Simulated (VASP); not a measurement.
A run of VASP 6.6.1 is set up as follows.

File INCAR:

```
SYSTEM = CaO
  PREC = Accurate
  ENCUT = 600
  EDIFF = 1E-7
  ISMEAR = -1
  SIGMA = 0.03
  LREAL = .FALSE.
  LASPH = .TRUE.
  NELM = 120
  ALGO = Normal
  ISIF = 3
  LWAVE = .FALSE.
  LCHARG = .FALSE.
  GGA = PS
  IBRION = 2
  NSW = 100
  EDIFFG = -0.01
  GGA_COMPAT = .FALSE.
  NELMIN = 4
```

KPOINTS

```
regular mesh
0
G
  8 8 8
  0 0 0
```

The input POSCAR:

```
CaO
1.0
    3.0282904200      0.0000000000      0.0000000000
    0.0000000000      3.0282904200      0.0000000000
    0.0000000000      0.0000000000      3.0282904200
Ca O
1 1
Direct
    0.0000000000      0.0000000000      0.0000000000
    0.5000000000      0.5000000000      0.5000000000
```

Potentials or basis: VASP PAW PBE potentials, release 64 (Ca_sv, O).

Run with:

```console
$ cat potpaw_PBE.64/Ca_sv/POTCAR potpaw_PBE.64/O/POTCAR > POTCAR
$ mpirun -np 1 vasp_std > vasp.out
```

Task: What does it give for the band gap on the k mesh?

Result: 2.68 eV (least direct gap 2.99 eV).

Task: What does it give for the relaxed cell?

Result: a = 2.893 Å, b = 2.893 Å, c = 2.893 Å, α = 90.00°, β = 90.00°, γ = 90.00°.

Task: What does it give for the space group after relaxing (to 0.1 Å)?

Result: Pm-3m (No. 221).

Task: Predict the relaxed volume.

Result: 12.10 Å³/atom.

The path:
| step | energy change (eV) | largest force (eV/Å) | pressure (GPa) | volume (Å³) |
| --- | --- | --- | --- | --- |
| 1 | 0.0000 | 0.0000 | -12.05 | 27.77 |
| 2 | -0.1483 | 0.0000 | 2.24 | 23.78 |
| 3 | -0.1513 | 0.0000 | 0.04 | 24.21 |

Caveat: the PAW data sets were made with another functional, which shifts forces and pressure a little. A k mesh can miss the band edges.

Time and hardware: the PBEsol cell relaxation behind this (2 atoms in its input) took 21 s (wall time) on one MPI rank of Intel Xeon Platinum 8259CL (Skylake/Cascade Lake). The host was shared with other jobs.
